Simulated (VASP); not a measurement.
# Pb (Pm-3m) in VASP: a series of runs

Pb is run at these levels: PBE; tasks: single point.

All numbers are computed with VASP 6.6.1; they aren't measurements. Logs are shortened: lines on timing, memory, paths and dates and some standing lists are left out, and cuts for length are marked.

## Step 1: The cell of the first run

Symmetry: Pm-3m, No. 221, cubic system. The conventional cell has a = 3.201 Å, b = 3.201 Å, c = 3.201 Å, α = 90.00°, β = 90.00°, γ = 90.00°. Pb (site symmetry m-3m) has 6 Pb at 3.20 Å within 4.2 Å.

## Step 2: Single point, PBE (volume scaled by 0.95)

INCAR

```
PREC     = Accurate       # precision mode
ENCUT    = 520            # plane-wave cutoff, eV
EDIFF    = 1E-6           # SCF threshold, eV
ISMEAR   = -1             # smearing method
SIGMA    = 0.08           # smearing width, eV
LREAL    = F              # projectors in reciprocal space
LASPH    = T              # aspherical terms in the spheres
NELM     = 80             # most SCF steps
ALGO     = Normal         # electronic algorithm
ISIF     = 2              # what is computed and relaxed
LWAVE    = F              # write WAVECAR
LCHARG   = F              # write CHGCAR
GGA      = PE             # functional
NBANDS   = 13             # bands
```

KPOINTS

```
Automatic mesh
0
Gamma
  11 11 11
```

POSCAR

```
Pb
1.0
    3.2007477412      0.0000000000      0.0000000000
    0.0000000000      3.2007477412      0.0000000000
    0.0000000000      0.0000000000      3.2007477412
Pb
1
Direct
    0.0000000000      0.0000000000      0.0000000000
```

Potentials or basis: VASP PAW PBE potentials, release 64 (Pb_d).

Run with:

```bash
$ cat potpaw_PBE.64/Pb_d/POTCAR > POTCAR
$ mpirun -np 1 vasp_std > vasp.out
```

OUTCAR:

```text
PREC = Accurate
   ENCUT = 520
   EDIFF = 1E-6
   ISMEAR = -1
   LREAL = F
   LASPH = T
   NELM = 80
   ISIF = 2
   GGA = PE

 ion  position               nearest neighbor table
   1  0.000  0.000  0.000-

  LATTYP: Found a simple cubic cell.
 ALAT       =     3.2007477412

  Lattice vectors:

 A1 = (   3.2007477412,   0.0000000000,   0.0000000000)
 A2 = (   0.0000000000,   3.2007477412,   0.0000000000)
 A3 = (   0.0000000000,   0.0000000000,   3.2007477412)

Analysis of symmetry for initial positions (statically):
=====================================================================
 Subroutine PRICEL returns:
 Original cell was already a primitive cell.

 Routine SETGRP: Setting up the symmetry group for a
 simple cubic supercell.

 Subroutine GETGRP returns: Found 48 space group operations
 (whereof 48 operations were pure point group operations)
 out of a pool of 48 trial point group operations.

The static configuration has the point symmetry O_h .

Analysis of symmetry for dynamics (positions and initial velocities):
=====================================================================
 Subroutine PRICEL returns:
 Original cell was already a primitive cell.

 Routine SETGRP: Setting up the symmetry group for a
 simple cubic supercell.

 Subroutine GETGRP returns: Found 48 space group operations
 (whereof 48 operations were pure point group operations)
 out of a pool of 48 trial point group operations.

The dynamic configuration has the point symmetry O_h .

 Subroutine INISYM returns: Found 48 space group operations
 (whereof 48 operations are pure point group operations),
 and found     1 'primitive' translations

----------------------------------------------------------------------------------------

                                     Primitive cell

  volume of cell :      32.7910

  direct lattice vectors                    reciprocal lattice vectors
     3.200747741  0.000000000  0.000000000     0.312426995  0.000000000  0.000000000
     0.000000000  3.200747741  0.000000000     0.000000000  0.312426995  0.000000000
     0.000000000  0.000000000  3.200747741     0.000000000  0.000000000  0.312426995

  length of vectors
     3.200747741  3.200747741  3.200747741     0.312426995  0.312426995  0.312426995

  position of ions in fractional coordinates (direct lattice)
     0.000000000  0.000000000  0.000000000

  ion indices of the primitive-cell ions
   primitive index   ion index
                 1           1

----------------------------------------------------------------------------------------

 KPOINTS: Automatic mesh

Automatic generation of k-mesh.
 Grid dimensions read from file:
 generate k-points for:   11   11   11

 Generating k-lattice:

  Cartesian coordinates                     Fractional coordinates (reciprocal lattice)
     0.028402454  0.000000000  0.000000000     0.090909091  0.000000000  0.000000000
     0.000000000  0.028402454  0.000000000     0.000000000  0.090909091  0.000000000
     0.000000000  0.000000000  0.028402454     0.000000000  0.000000000  0.090909091

  Length of vectors
     0.028402454  0.028402454  0.028402454

  Shift w.r.t. Gamma in fractional coordinates (k-lattice)
     0.000000000  0.000000000  0.000000000

 Subroutine IBZKPT returns following result:
 ===========================================

 Found     56 irreducible k-points:

 Following reciprocal coordinates:
            Coordinates               Weight
  0.000000  0.000000  0.000000      1.000000
  0.090909  0.000000  0.000000      6.000000
  0.181818  0.000000  0.000000      6.000000
  0.272727  0.000000  0.000000      6.000000
  0.363636  0.000000  0.000000      6.000000
  0.454545  0.000000  0.000000      6.000000
[... 16 lines left out ...]
  0.181818  0.090909  0.090909     24.000000
  0.272727  0.090909  0.090909     24.000000
 [... further k-points ...]
   k-points           NKPTS =     56   k-points in BZ     NKDIM =     56   number of bands    NBANDS=     13
   number of dos      NEDOS =    301   number of ions     NIONS =      1
   total plane-waves  NPLWV =  13824
   dimension x,y,z NGX =    24 NGY =   24 NGZ =   24
   dimension x,y,z NGXF=    48 NGYF=   48 NGZF=   48
   ions per type =               1
   NGX,Y,Z   is equivalent  to a cutoff of  12.47, 12.47, 12.47 a.u.
   NGXF,Y,Z  is equivalent  to a cutoff of  24.93, 24.93, 24.93 a.u.
 SYSTEM =  unknown system
   PREC   = accura    normal or accurate (medium, high low for compatibility)
   ISTART =      0    job   : 0-new  1-cont  2-samecut
   ICHARG =      2    charge: 1-file 2-atom 10-const
   ISPIN  =      1    spin polarized calculation?
   LNONCOLLINEAR =      F non collinear calculations
   LSORBIT =      F    spin-orbit coupling
   LASPH  =      T    aspherical Exc in radial PAW
   ENCUT  =  520.0 eV  38.22 Ry    6.18 a.u.   5.95  5.95  5.95*2*pi/ulx,y,z
   NELM   =     80;   NELMIN=  2; NELMDL= -5     # of ELM steps
   EDIFF  = 0.1E-05   stopping-criterion for ELM
   LREAL  =      F    real-space projection
   EDIFFG = 0.1E-04   stopping-criterion for IOM
   NSW    =      0    number of steps for IOM
   IBRION =     -1    ionic relax: 0-MD 1-quasi-New 2-CG
   NFREE  =      0    steps in history (QN), initial steepest desc. (CG)
   ISIF   =      2    stress and relaxation
   ISYM   =      2    0-nonsym 1-usesym 2-fastsym
   POTIM  = 0.5000    time-step for ionic-motion
   TEBEG  =    0.0;   TEEND  =   0.0 temperature during run
   PSTRESS=    0.0 pullay stress
   NELECT =      14.0000    total number of electrons
   NUPDOWN=      -1.0000    fix difference up-down
   EMIN   =  10.00;   EMAX   =-10.00  energy-range for DOS
   EFERMI =   0.00;   METHOD = LEGACY
   ISMEAR =    -1;   SIGMA  =   0.08  broadening in eV -4-tet -1-fermi 0-gaus
   EFERMI_NEDOS =   21; number of points for ismear=-14 and -15
   IALGO  =     38    algorithm
   IMIX   =      4    mixing-type and parameters
     AMIX     =   0.40;   BMIX     =  1.00
     AMIX_MAG =   1.60;   BMIX_MAG =  1.00
  volume/ion in A,a.u.               =      32.79       221.28
  Fermi-wavevector in a.u.,A,eV,Ry     =   1.232725  2.329512 20.675548  1.519610
  Thomas-Fermi vector in A             =   2.367483
   LORBIT       =      0    0 simple, 1 ext, 2 COOP (PROOUT), +10 PAW based schemes
   GGA     = PE    functional components
   LHFCALC =     F    Hartree Fock is set to
   AEXX    =    0.0000 exact exchange contribution
   IVDW    =     0    specifies the selected vdW correction
   LEPSILON=     F    determine dielectric tensor
   LRPA    =     F    only Hartree local field effects (RPA)
 non-spin polarized calculation
  energy-cutoff  :      520.00
  volume of cell :       32.79
 maximum number of plane-waves:       903
 NGX is ok and might be reduce to    24
   NGX = 11   NGY = 11   NGZ = 11

 number of electron      14.0000008 magnetization

 Free energy of the ion-electron system (eV)
  ---------------------------------------------------
  ext. energy  EPLUGINS =         0.00000000
  ---------------------------------------------------
  free energy    TOTEN  =        -3.36636021 eV

  energy without entropy =       -3.35142944  energy(sigma->0) =       -3.35889482

 E-fermi :   6.1516     XC(G=0):  -9.7087

 val. band max:        6.1417454777   @ k =   0.3636   0.3636   0.2727
 cond. band min:       6.1920806768   @ k =   0.4545   0.3636   0.1818
 fundamental gap:      0.0503351991
 Fermi energy:         6.1516345439

 k-point     1 :       0.0000    0.0000    0.0000
  band No.  band energies     occupation
      1     -11.0547      2.00000
      2     -11.0547      2.00000
      3     -10.4321      2.00000
      4     -10.4321      2.00000
      5     -10.4321      2.00000
      6      -5.1800      2.00000
      7      11.2312      0.00000
      8      11.2312      0.00000
      9      11.2312      0.00000
     10      14.2188      0.00000
     11      15.6454      0.00000
     12      15.6454      0.00000
     13      24.3384      0.00000

 k-point     2 :       0.0909    0.0000    0.0000
  band No.  band energies     occupation
      1     -11.0520      2.00000
      2     -11.0177      2.00000
      3     -10.4456      2.00000
      4     -10.4456      2.00000
      5     -10.4310      2.00000
      6      -5.0608      2.00000
      7       9.7902      0.00000
      8      11.3708      0.00000
      9      11.3708      0.00000
     10      14.6750      0.00000
     11      15.7095      0.00000
     12      16.8859      0.00000
     13      23.6047      0.00000

 k-point     3 :       0.1818    0.0000    0.0000
  band No.  band energies     occupation
      1     -11.0448      2.00000
      2     -10.9194      2.00000
      3     -10.4817      2.00000
      4     -10.4817      2.00000
      5     -10.4280      2.00000
      6      -4.7041      2.00000
      7       7.5146      0.00000
      8      11.7713      0.00000
      9      11.7713      0.00000
     10      15.0330      0.00000
     11      15.9026      0.00000
     12      19.5730      0.00000
     13      22.2237      0.00000
[... 305 lines left out ...]
 k-point    23 :       0.1818    0.0909    0.0909
  band No.  band energies     occupation
      1     -10.9877      2.00000
      2     -10.8939      2.00000
      3     -10.4969      2.00000
      4     -10.4947      2.00000
      5     -10.4551      2.00000
      6      -4.4683      2.00000
      7       7.7676      0.00000
      8      10.3471      0.00000
      9      10.5554      0.00000
     10      16.8851      0.00000
     11      17.3319      0.00000
     12      19.5909      0.00000
     13      20.9206      0.00000

 k-point    24 :       0.2727    0.0909    0.0909
  band No.  band energies     occupation
      1     -10.9786      2.00000
      2     -10.7638      2.00000
      3     -10.5455      2.00000
      4     -10.5427      2.00000
      5     -10.4508      2.00000
      6      -3.8922      2.00000
      7       5.5910      1.99819
      8      10.9314      0.00000
      9      11.1409      0.00000
     10      17.0754      0.00000
     11      17.3954      0.00000
     12      19.6282      0.00000
     13      19.6967      0.00000

 [... further k-points ...]
[... 5 lines left out ...]
  --------------------------------------------------------------------------------------
  -------------------------------------------------------------------------------------
  Total        0.4005265      0.4005265      0.4005265     -0.0000000      0.0000000      0.0000000
  in kB       19.5698506     19.5698506     19.5698506     -0.0000000      0.0000000      0.0000000
  external PRESSURE =      19.5698506 kB  Pullay stress =       0.0000000 kB

 VOLUME and BASIS-vectors are now :
 -----------------------------------------------------------------------------
  energy-cutoff  :      520.00
  volume of cell :       32.79
      direct lattice vectors                 reciprocal lattice vectors
     3.200747741  0.000000000  0.000000000     0.312426995  0.000000000  0.000000000
     0.000000000  3.200747741  0.000000000     0.000000000  0.312426995  0.000000000
     0.000000000  0.000000000  3.200747741     0.000000000  0.000000000  0.312426995

 POSITION                                       TOTAL-FORCE (eV/Angst)
 -----------------------------------------------------------------------------------
      0.00000      0.00000      0.00000         0.000000      0.000000      0.000000
 -----------------------------------------------------------------------------------
    total drift:                                0.000000     -0.000000      0.000000

  FREE ENERGIE OF THE ION-ELECTRON SYSTEM (eV)
  ---------------------------------------------------
  free  energy   TOTEN  =        -3.3663602095 eV

  energy  without entropy=       -3.3514294387  energy(sigma->0) =       -3.35889482
```

It took 20 s on 1 thread of AMD EPYC 7R43 (Zen 3), shared host; peak memory 0.11 GiB.

What came out:

```
Free energy            : -3.3664 eV
Pressure               : 2.0 GPa
Band gap on the k mesh : zero (band 7 reaches 11.23 eV, above the bottom of band 8 at 4.48 eV)
```

Levels at points of the mesh, in eV from the Fermi level:
```csv
k point,band 5,band 6,band 7,band 8,band 9,band 10
"(0.00, 0.00, 0.00)",-16.58,-11.33,5.08,5.08,5.08,8.07
```

Caveat: the cell differs from its parent crystal (volume scaled by 0.95); spin-orbit coupling is left out, which moves the levels of the heavy elements.

## Step 3: Single point, PBE (volume scaled by 0.975)

INCAR

```
SYSTEM = Pb
PREC = Accurate
ENCUT = 520
EDIFF = 1E-6
ISMEAR = -1
SIGMA = 0.08
LREAL = .False.
LASPH = .True.
NELM = 60
ALGO = Normal
ISIF = 2
LWAVE = .False.
LCHARG = .False.
GGA = PE
NBANDS = 13
```

KPOINTS

```
Automatic mesh
0
Gamma
  11 11 11
  0 0 0
```

POSCAR

```
Pb
1.0
    3.2285817274      0.0000000000      0.0000000000
    0.0000000000      3.2285817274      0.0000000000
    0.0000000000      0.0000000000      3.2285817274
Pb
1
Direct
    0.0000000000      0.0000000000      0.0000000000
```

Potentials or basis: VASP PAW PBE potentials, release 64 (Pb_d).

Run with:

```bash
$ cat potpaw_PBE.64/Pb_d/POTCAR > POTCAR
$ mpirun -np 1 vasp_std > vasp.out
```

It took 16 s on 1 thread of AMD EPYC 7R43 (Zen 3), shared host; peak memory 0.11 GiB.

Results (log left out):

```
Free energy            : -3.3743 eV
Pressure               : 0.9 GPa
Band gap on the k mesh : zero (band 7 reaches 10.87 eV, above the bottom of band 8 at 4.26 eV)
```

Levels at points of the mesh, in eV from the Fermi level:
| k point | band 4 | band 5 | band 6 | band 7 | band 8 | band 9 | band 10 | band 11 |
| --- | --- | --- | --- | --- | --- | --- | --- | --- |
| (0.00, 0.00, 0.00) | -16.59 | -16.59 | -11.17 | 4.98 | 4.98 | 4.98 | 7.88 | 9.36 |

Caveat: the cell differs from its parent crystal (volume scaled by 0.975); spin-orbit coupling is left out, which moves the levels of the heavy elements.

## Step 4: Single point, PBE

This run uses another cell than the first one, of 34.52 Å³/atom, 1.053 times its volume.

INCAR

```
ALGO     = Normal         # electronic algorithm
EDIFF    = 1E-7           # SCF threshold, eV
ENCUT    = 520            # plane-wave cutoff, eV
GGA      = PE             # functional
ISIF     = 2              # what is computed and relaxed
ISMEAR   = -1             # smearing method
LASPH    = T              # aspherical terms in the spheres
LCHARG   = F              # write CHGCAR
LREAL    = F              # projectors in reciprocal space
LWAVE    = F              # write WAVECAR
NBANDS   = 13             # bands
NELM     = 100            # most SCF steps
PREC     = Accurate       # precision mode
SIGMA    = 0.08           # smearing width, eV
```

KPOINTS

```
k-points
0
Gamma
  11 11 11
```

POSCAR

```
Pb
1.0
    3.2559438941      0.0000000000      0.0000000000
    0.0000000000      3.2559438941      0.0000000000
    0.0000000000      0.0000000000      3.2559438941
Pb
1
Direct
    0.0000000000      0.0000000000      0.0000000000
```

Run with:

```bash
$ cat potpaw_PBE.64/Pb_d/POTCAR > POTCAR
$ mpirun -np 1 vasp_std > vasp.out
```

It took 17 s on 1 thread of AMD EPYC 7R43 (Zen 3), shared host; peak memory 0.12 GiB.

It converged, with:

| Quantity | Value |
| --- | --- |
| Free energy | -3.3767 eV |
| Pressure | -0.1 GPa |
| Band gap on the k mesh | zero (band 7 reaches 10.52 eV, above the bottom of band 8 at 4.06 eV) |

Levels at points of the mesh, in eV from the Fermi level:
```
           k point  band 5  band 6  band 7  band 8  band 9  band 10
(0.00, 0.00, 0.00)  -16.59  -11.02    4.89    4.89    4.89     7.71
```

Caveat: spin-orbit coupling is left out, which moves the levels of the heavy elements.

## Step 5: Single point, PBE (volume scaled by 1.025)

INCAR

```
PREC     = Accurate       # precision mode
ENCUT    = 520            # plane-wave cutoff, eV
EDIFF    = 1E-7           # SCF threshold, eV
ISMEAR   = -1             # smearing method
SIGMA    = 0.08           # smearing width, eV
LREAL    = False          # projectors in reciprocal space
LASPH    = True           # aspherical terms in the spheres
NELM     = 100            # most SCF steps
ALGO     = Normal         # electronic algorithm
ISIF     = 2              # what is computed and relaxed
LWAVE    = False          # write WAVECAR
LCHARG   = False          # write CHGCAR
GGA      = PE             # functional
NBANDS   = 13             # bands
```

KPOINTS

```
regular mesh
0
Gamma
  11 11 11
```

POSCAR

```
Pb
1.0
    3.2828537416      0.0000000000      0.0000000000
    0.0000000000      3.2828537416      0.0000000000
    0.0000000000      0.0000000000      3.2828537416
Pb
1
Direct
    0.0000000000      0.0000000000      0.0000000000
```

Run with:

```bash
$ cat potpaw_PBE.64/Pb_d/POTCAR > POTCAR
$ mpirun -np 1 vasp_std > vasp.out
```

Run time: 17 s. Hardware: 1 thread of AMD EPYC 7R43 (Zen 3), shared host; peak memory 0.12 GiB.

It converged, with:

| Quantity | Value |
| --- | --- |
| Free energy | -3.3744 eV |
| Pressure | -0.9 GPa |
| Band gap on the k mesh | zero (band 7 reaches 10.19 eV, above the bottom of band 8 at 3.87 eV) |

Levels at points of the mesh, in eV from the Fermi level:
| k point | band 3 | band 4 | band 5 | band 6 | band 7 | band 8 | band 9 | band 10 | band 11 | band 12 |
| --- | --- | --- | --- | --- | --- | --- | --- | --- | --- | --- |
| (0.00, 0.00, 0.00) | -16.59 | -16.59 | -16.59 | -10.88 | 4.80 | 4.80 | 4.80 | 7.54 | 9.10 | 9.10 |

Caveat: the cell differs from its parent crystal (volume scaled by 1.025); spin-orbit coupling is left out, which moves the levels of the heavy elements.

## Step 6: Single point, PBE (volume scaled by 1.05)

INCAR

```
PREC = Accurate
ENCUT = 520
EDIFF = 1E-7
ISMEAR = -1
SIGMA = 0.08
LREAL = False
LASPH = True
NELM = 100
ALGO = Normal
ISIF = 2
LWAVE = False
LCHARG = False
GGA = PE
NBANDS = 13
```

KPOINTS

```
Automatic mesh
0
Gamma
  11 11 11
```

POSCAR

```
Pb
1.0
    3.3093295119      0.0000000000      0.0000000000
    0.0000000000      3.3093295119      0.0000000000
    0.0000000000      0.0000000000      3.3093295119
Pb
1
Direct
    0.0000000000      0.0000000000      0.0000000000
```

Potentials or basis: VASP PAW PBE potentials, release 64 (Pb_d).

Run with:

```bash
$ cat potpaw_PBE.64/Pb_d/POTCAR > POTCAR
$ mpirun -np 1 vasp_std > vasp.out
```

It took 23 s on 1 thread of AMD EPYC 7R43 (Zen 3), shared host; peak memory 0.13 GiB.

Results (log left out):

```yaml
Free_energy: -3.3680 eV
Pressure: -1.6 GPa
Band_gap_on_the_k_mesh: zero (band 7 reaches 9.87 eV, above the bottom of band 8 at 3.69 eV)
```

Levels at points of the mesh, in eV from the Fermi level:
| k point | band 4 | band 5 | band 6 | band 7 | band 8 | band 9 | band 10 | band 11 |
| --- | --- | --- | --- | --- | --- | --- | --- | --- |
| (0.00, 0.00, 0.00) | -16.60 | -16.60 | -10.75 | 4.71 | 4.71 | 4.71 | 7.37 | 8.98 |

Caveat: the cell differs from its parent crystal (volume scaled by 1.05); spin-orbit coupling is left out, which moves the levels of the heavy elements.

## Step 7: Overview

| cell | gap on the mesh (eV) | pressure (GPa) |
| --- | --- | --- |
| a = 3.201 Å, 1 atom | none | 2.0 |
| a = 3.229 Å, 1 atom | none | 0.9 |
| a = 3.256 Å, 1 atom | none | -0.1 |
| a = 3.283 Å, 1 atom | none | -0.9 |
| a = 3.309 Å, 1 atom | none | -1.6 |

Alike in all rows: task single point; level PBE; potentials or basis VASP PAW PBE potentials, release 64 (Pb_d); no spin polarisation; k mesh 11 × 11 × 11; cutoff (eV) 520; smearing fermi-dirac 0.08 eV.

Caveats: spin-orbit coupling is left out, which moves the levels of the heavy elements.

Absolute energies hang on the potentials; compare differences alone.
